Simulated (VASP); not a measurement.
Crystal: Li2Se.

```
Se Li
1.0
     0.00000    2.99352    2.99352
     2.99352    0.00000    2.99352
     2.99352    2.99352    0.00000
Se Li
1 2
Direct
  0.00000 0.00000 0.00000
  0.25000 0.25000 0.25000
  0.75000 0.75000 0.75000
```

Program: VASP 6.6.1. Alike in all runs: task single point; potentials or basis VASP PAW PBE potentials, release 64 (Se, Li_sv); no spin polarisation; cell as given.

Problem. Order these runs on this cell by their band gap on the k mesh, lowest first.
A. level PBE; k mesh 6 × 6 × 6; cutoff (eV) 750; smearing methfessel-paxton 0.2 eV
B. level PBE; k mesh 3 × 3 × 3; cutoff (eV) 750; smearing gaussian 0.01 eV
C. level PBE-based screened hybrid with 10 % exact exchange; k mesh 4 × 4 × 4; cutoff (eV) 650; smearing gaussian 0.01 eV; grid for exact exchange (PRECFOCK) Normal; share of exact exchange 0.1; screening parameter 0.5 1/Å

Solution. A (2.97 eV), C (3.13 eV), B (3.41 eV).

Caveats: some runs use coarse meshes; the structure was generated, so it needn't be the stable form of Li2Se; an odd mesh through Γ misses points on the zone boundary, where band edges can lie (at least some runs).

A k mesh can miss the band edges, odd and even meshes differently.

Run times: 3 timed runs behind this (inputs of 3 atoms) needed 29 s to 8.1 min of wall time each, on one MPI rank of Intel Xeon 8259CL. Launch command: `mpirun -np 1 vasp_std > vasp.out`. The hosts were shared with other jobs.
